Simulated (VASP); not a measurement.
Input of a VASP 6.6.1 run:

The input INCAR:

```
ALGO = Normal
EDIFF = 1E-6
ENCUT = 600
GGA = PE
GGA_COMPAT = False
ISIF = 2
ISMEAR = 0
LASPH = True
LCHARG = False
LREAL = False
LWAVE = False
NBANDS = 19
NELM = 120
PREC = Accurate
SIGMA = 0.01
```

Contents of KPOINTS:

```
k-points
0
Gamma
  3 3 3
```

The input POSCAR:

```
TiO2
1.0
    0.0000000000      2.3304750000      2.3304750000
    2.3304750000      0.0000000000      2.3304750000
    2.3304750000      2.3304750000      0.0000000000
Ti O
1 2
Direct
    0.0000000000      0.0000000000      0.0000000000
    0.2650000000      0.2500000000      0.2400000000
    0.7500000000      0.7700000000      0.7450000000
```

Potentials or basis: VASP PAW PBE potentials, release 64 (Ti_sv, O).

Command:

```bash
$ cat potpaw_PBE.64/Ti_sv/POTCAR potpaw_PBE.64/O/POTCAR > POTCAR
$ mpirun -np 1 vasp_std > vasp.out
```

(1) Predict the band gap on the k mesh.

(2) Predict the pressure.

(3) Predict the largest force.

Answers

(1) 2.07 eV, indirect (least direct gap 2.13 eV).

(2) 34.6 GPa.

(3) 0.793 eV/Å.

Caveat: the k points lie up to 0.78 Å⁻¹ apart.

Time and hardware: the PBE single point behind this (3 atoms in its input) took 18 s (wall time) on one MPI rank of Intel Xeon Platinum 8375C (Ice Lake). The host was shared, so the time is rough.
